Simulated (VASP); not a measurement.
W, 1 atom in the cell. It takes space group I4/mmm (No. 139, tetragonal). Conventional cell: a = 3.189 Å, b = 3.189 Å, c = 3.165 Å, α = 90.00°, β = 90.00°, γ = 90.00°. W (site symmetry 4/mmm) has 14 W at 2.75 to 3.19 Å within 3.6 Å. 

- Program: VASP 6.6.1
- Task: single point
- Functional: PBE
- Potentials or basis: VASP PAW PBE potentials, release 64 (W_sv)
- Cutoff: 500 eV
- k mesh: 10 × 10 × 10
- Occupations: methfessel-paxton, width 0.1 eV
- Spin: no spin polarisation
- Dipole correction: no
- Further INCAR settings: ALGO = Normal; EDIFF = 1e-06; NBANDS = 13

Potentials or basis: VASP PAW PBE potentials, release 64 (W_sv).

The run is started by

```bash
$ cat potpaw_PBE.64/W_sv/POTCAR > POTCAR
$ mpirun -np 1 vasp_std > vasp.out
```

Hardware: 1 thread of AMD EPYC 7R43 64-Core Processor (Zen 3), with other jobs on the host.

Problem. Estimate the wall time of this run.

Solution. It took 12 s on 1 thread of AMD EPYC 7R43 64-Core Processor (Zen 3), with other jobs on the host, peak memory 0.1 GiB. Counts: scf iterations 11, k points 102.
